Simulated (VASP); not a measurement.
# B3C2 (P-6m2) in VASP: further runs, part 2 of 2

VASP 6.6.1.

### 3 Relaxation of cell and atoms, PBE

This run uses another cell than the first one, of 9.13 Å³/atom.

Contents of INCAR:

```
PREC     = Accurate       # precision mode
ENCUT    = 1300           # plane-wave cutoff, eV
EDIFF    = 1E-7           # SCF threshold, eV
ISMEAR   = 0              # smearing method
SIGMA    = 0.1            # smearing width, eV
LREAL    = F              # projectors in reciprocal space
LASPH    = T              # aspherical terms in the spheres
NELM     = 120            # most SCF steps
ALGO     = Normal         # electronic algorithm
ISIF     = 3              # what is computed and relaxed
LWAVE    = F              # write WAVECAR
LCHARG   = F              # write CHGCAR
GGA      = PE             # functional
IBRION   = 2              # ionic algorithm
NSW      = 100            # ionic steps
EDIFFG   = -0.01          # ionic threshold
GGA_COMPAT= F            
NELMIN   = 4
```

Contents of KPOINTS:

```
regular mesh
0
Gamma
  18 18 6
```

Contents of POSCAR:

```
B3C2
1.0
    2.7285893392      0.0000000000      0.0000000000
   -1.3642946696      2.3630276842      0.0000000000
    0.0000000000      0.0000000000      7.0804714419
B C
3 2
Direct
    0.6666666667      0.3333333333      0.7672310774
    0.6666666667      0.3333333333      0.2327689226
    0.6666666667      0.3333333333      0.0000000000
    0.3333333333      0.6666666667      0.7690597105
    0.3333333333      0.6666666667      0.2309402895
```

Potentials or basis: VASP PAW PBE potentials, release 64 (B_h, C_h).

Started as:

```console
$ cat potpaw_PBE.64/B_h/POTCAR potpaw_PBE.64/C_h/POTCAR > POTCAR
$ mpirun -np 1 vasp_std > vasp.out
```

OUTCAR:

```text
PREC = Accurate
   ENCUT = 1300
   EDIFF = 1E-7
   ISMEAR = 0
   LREAL = F
   LASPH = T
   NELM = 120
   ISIF = 3
   GGA = PE
   IBRION = 2
   NSW = 100
   EDIFFG = -0.01
   NELMIN = 4

 ion  position               nearest neighbor table
   1  0.667  0.333  0.767-
   2  0.667  0.333  0.233-
   3  0.667  0.333  0.000-
   4  0.333  0.667  0.769-
   5  0.333  0.667  0.231-

  LATTYP: Found a hexagonal cell.
 ALAT       =     2.7285893392
 C/A-ratio  =     2.5949201443

  Lattice vectors:

 A1 = (   2.7285893392,   0.0000000000,   0.0000000000)
 A2 = (  -1.3642946696,   2.3630276842,   0.0000000000)
[... 393 lines left out ...]
 Fermi energy:         4.9435550663

 k-point     1 :       0.0000    0.0000    0.0000
  band No.  band energies     occupation
      1     -11.1988      2.00000
      2     -10.0373      2.00000
      3      -3.8863      2.00000
      4      -0.6824      2.00000
      5       3.9420      2.00000
      6       3.9420      2.00000
      7       4.3670      2.00000
      8       4.3670      2.00000
      9       6.1975      0.00000
     10      10.4986      0.00000
     11      10.6272      0.00000
     12      10.6272      0.00000
[... 331 lines left out ...]
 k-point    24 :       0.3889    0.1111    0.0000
  band No.  band energies     occupation
      1      -7.3427      2.00000
      2      -6.4439      2.00000
      3      -4.4739      2.00000
      4      -3.5123      2.00000
      5      -0.0298      2.00000
      6       0.6749      2.00000
      7       0.8612      2.00000
      8       3.1830      2.00000
      9       3.2408      2.00000
     10       6.7509      0.00000
     11       7.9619      0.00000
     12       9.8194      0.00000

 [... further k-points ...]

------------------------ aborting loop because EDIFF is reached ----------------------------------------

  FORCE on cell =-STRESS in cart. coord.  units (eV):
  Direction    XX          YY          ZZ          XY          YZ          ZX
  --------------------------------------------------------------------------------------
  -------------------------------------------------------------------------------------
  Total        0.0081729      0.0081729      0.0470437     -0.0000000      0.0000000      0.0000000
  in kB        0.2872320      0.2872320      1.6533300     -0.0000000      0.0000000      0.0000000
  external PRESSURE =       0.7425980 kB  Pullay stress =       0.0000000 kB
[... 20 lines left out ...]
  FREE ENERGIE OF THE ION-ELECTRON SYSTEM (eV)
  ---------------------------------------------------
  free  energy   TOTEN  =       -35.2671113991 eV

  energy  without entropy=      -35.2653929575  energy(sigma->0) =      -35.26625218

 reached required accuracy - stopping structural energy minimisation
```

OSZICAR:

```text
N       E                     dE             d eps       ncg     rms          rms(c)
DAV:   1     0.914161075023E+02    0.91416E+02   -0.13140E+04  3552   0.253E+03
DAV:   2    -0.277029713241E+02   -0.11912E+03   -0.11105E+03  4992   0.293E+02
[... 42 lines left out ...]
   5 F= -.35267084E+02 E0= -.35266226E+02  d E =-.119600E-03
       N       E                     dE             d eps       ncg     rms          rms(c)
DAV:   1    -0.352671180189E+02   -0.34298E-04   -0.45181E-03  3552   0.737E-01    0.167E-02
DAV:   2    -0.352671135925E+02    0.44264E-05   -0.65543E-05  3572   0.825E-02    0.924E-03
DAV:   3    -0.352671113855E+02    0.22070E-05   -0.97188E-06  4116   0.268E-02    0.228E-03
DAV:   4    -0.352671114144E+02   -0.28922E-07   -0.13276E-06  4156   0.106E-02    0.989E-04
DAV:   5    -0.352671113991E+02    0.15310E-07   -0.73006E-08  1884   0.259E-03
   6 F= -.35267111E+02 E0= -.35266252E+02  d E =-.276583E-04
```

Wall time 4.6 min (1 thread of Intel Xeon 6975P-C (Granite Rapids), shared host); peak memory 0.51 GiB.

What came out:

```
Free energy                           : -35.2671 eV
Relaxed volume                        : 9.12 Å³/atom
Relaxed cell                          : a = 2.727 Å, b = 2.727 Å, c = 7.081 Å, α = 90.00°, β = 90.00°, γ = 120.00°
Space group after relaxing (to 0.1 Å) : P-6m2 (No. 187)
Energy gained by relaxing             : 0.1 meV/atom
Ionic steps                           : 6
Pressure after relaxing               : 0.1 GPa
Largest force after relaxing          : 0.007 eV/Å
Band gap on the k mesh                : zero (an odd number of electrons rules out a gap without spin polarisation)
```

Forces in eV/Å, atoms in the order of the input:
```
B    0.000  0.000  0.007
B    0.000  0.000 -0.007
B    0.000  0.000  0.000
C    0.000  0.000  0.003
C    0.000  0.000 -0.003
```

Stress tensor (GPa, compression positive):
```
0.03 0.00 0.00
0.00 0.03 0.00
0.00 0.00 0.17
```

The path:
```csv
step,energy change (eV),largest force (eV/Å),pressure (GPa),volume (Å³)
1,0.0000,0.0538,-0.16,45.65
2,-0.0002,0.0362,0.06,45.59
3,-0.0003,0.0309,0.00,45.61
4,-0.0004,0.0133,0.01,45.59
5,-0.0004,0.0124,0.02,45.59
6,-0.0004,0.0074,0.07,45.59
```

Final structure:
```
B C
1.0
     2.72658    0.00000    0.00000
    -1.36329    2.36129    0.00000
     0.00000    0.00000    7.08085
B C
3 2
Direct
  0.66667 0.33333 0.76711
  0.66667 0.33333 0.23289
  0.66667 0.33333 0.00000
  0.33333 0.66667 0.76985
  0.33333 0.66667 0.23015
```

Caveat: this functional lacks dispersion, which binds layers or chains, so the pressure and a relaxed spacing across them are unreliable; an odd number of electrons without spin polarisation forces a metal; a magnetic or distorted state may lie lower.
